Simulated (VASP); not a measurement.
A run of VASP 6.6.1 is set up as follows.

POSCAR

```
Sr
1.0
    4.1807002141      0.0000000000      0.0000000000
   -2.0903501071      3.6205925910      0.0000000000
    0.0000000000      0.0000000000      7.1557500000
Sr
2
Direct
    0.3333333333      0.6666666667      0.2500000000
    0.6666666667      0.3333333333      0.7500000000
```

Contents of INCAR.step1:

```
PREC = Accurate
ENCUT = 520
ISMEAR = 0
SIGMA = 0.15
LREAL = F
LASPH = T
NELM = 100
NBANDS = 17
GGA = PE
ALGO = Normal
EDIFF = 1E-4
LWAVE = T
LCHARG = F
```

INCAR.step2

```
PREC = Accurate
ENCUT = 520
EDIFF = 1E-6
ISMEAR = 0
SIGMA = 0.15
LREAL = F
LASPH = T
NELM = 100
ALGO = Normal
ISIF = 2
LWAVE = F
LCHARG = F
METAGGA = R2SCAN
LMIXTAU = T
NBANDS = 17
ISTART = 1
```

KPOINTS

```
Automatic mesh
0
Gamma
  12 12 8
```

Potentials or basis: VASP PAW PBE potentials, release 64 (Sr_sv).

The run is started by

```bash
$ cat potpaw_PBE.64/Sr_sv/POTCAR > POTCAR
$ cp INCAR.step1 INCAR
$ mpirun -np 1 vasp_std > vasp.out
$ cp INCAR.step2 INCAR
$ mpirun -np 1 vasp_std > vasp.out
```

**Question.** Estimate the pressure.

**Answer.** 0.7 GPa.

**Question.** What does it give for the band gap on the k mesh?

**Answer.** Zero (bands 10 and 11 overlap by 0.45 eV).

Stress tensor (GPa, compression positive):
```
1.01 0.00 0.00
0.00 1.01 0.00
0.00 0.00 0.05
```

Caveat: the cell differs from its parent crystal (strain -0.030 along x and y, +0.015 along z); the PAW data sets were made with another functional, which shifts forces and pressure a little.

Cost: the r2SCAN single point behind this (2 atoms in its input) took 8.7 min on one MPI rank of virtual AMD Turin. The host was shared with other jobs.
